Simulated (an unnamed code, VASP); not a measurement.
## Two plane-wave programs on LaSc

```
La Sc
1.0
     3.70082    0.00000    0.00000
     0.00000    3.70082    0.00000
     0.00000    0.00000    3.70082
La Sc
1 1
Direct
  0.00000 0.00000 0.00000
  0.50000 0.50000 0.50000
```

Change from the starting cell: species swapped into the HfIr type (Pm-3m, No. 221).

Alike in both runs: task relaxation of cell and atoms; functional PBE; k mesh 6 × 6 × 6; occupations gaussian, width 0.1 eV; no spin polarisation.

|  | VASP | unnamed code |
| --- | --- | --- |
| version | VASP 6.6.1 | unnamed code |
| potentials or method | VASP PAW PBE potentials, release 64 (La, Sc_sv), cutoff 600 eV | scalar-relativistic, plane waves, PAW |
| valence electrons in the cell | 22 | 22 |

VASP gave:

- gap on the k mesh at the Fermi level, each at its own relaxed structure (eV): none
- relaxed volume (Å³/atom): 30.51
- relaxed cell length with the largest relative difference (Å): 3.937

Problem. What did the unnamed code give for the same quantities?

Solution. gap on the k mesh at the Fermi level, each at its own relaxed structure (eV): none; relaxed volume (Å³/atom): 30.24; relaxed cell length with the largest relative difference (Å): 3.925.

A gap of «none» marks a metal or a gap that the smearing closes.

Neither program's run includes spin-orbit coupling. Noted on VASP's run: the volume moved by over 15 %.

How long it took:

|  | VASP | unnamed code |
| --- | --- | --- |
| wall time | not given | 6.3 s |
| run on | 1 core | 1 thread |
| processor | Intel Xeon 6975P-C (Granite Rapids) | Intel Xeon Platinum 8375C (Ice Lake) |
| launch command | `mpirun -np 1 vasp_std > vasp.out` | `dft run input.yaml --threads 1 --pin off --max-ram 2048MiB --backend cpu --events-out ev --progress --plain --runs-dir out` |

Each time is that of a single run on a host shared with other jobs, which can slow it. The unnamed code's time covers its whole relaxation, of 4 steps. The unnamed code was a development build. These times show the scale of the cost.
